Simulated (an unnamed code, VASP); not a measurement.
**MoS2 in VASP and in the unnamed code**

```
Mo S
1.0
     3.14118    0.00000    0.00000
    -1.57059    2.72035    0.00000
     0.00000    0.00000    6.12471
Mo S
1 2
Cartesian
  0.0000 0.0000 3.0624
  0.0000 1.8136 1.4764
  1.5706 0.9068 4.6483
```

Alike in both runs: task single point; functional PBEsol; k mesh 18 × 18 × 10; occupations gaussian, width 0.15 eV; no spin polarisation.

```csv
,VASP,unnamed code
version,VASP 6.6.1,unnamed code
potentials or method,"VASP PAW PBE potentials, release 64 (Mo_sv, S)","scalar-relativistic, plane waves, PAW"
plane-wave cutoff (eV),520,420
valence electrons in the cell,26,26
```

```csv
,VASP,unnamed code,unnamed code less VASP
gap on the k mesh at the Fermi level (eV),none,none,-
pressure (GPa),0.1,0.0,-0.02
```

VASP's potentials were made for PBE, not for PBEsol. A gap of «none» marks a metal or a gap that the smearing closes.

Time and hardware:

|  | VASP | unnamed code |
| --- | --- | --- |
| wall time | not given | 14 s |
| run on | 1 core | 1 thread |
| processor | Intel Xeon 8259CL | Arm Neoverse V1 |
| launch command | `mpirun -np 1 vasp_std > vasp.out` | `dft run input.yaml --threads 1 --pin off --max-ram 2560MiB --backend cpu --events-out ev --progress --plain --runs-dir out` |

Each time is that of a single run on a host shared with other jobs, which can slow it. A time includes anything else that the run computed. The unnamed code was a development build. These times show the scale of the cost.
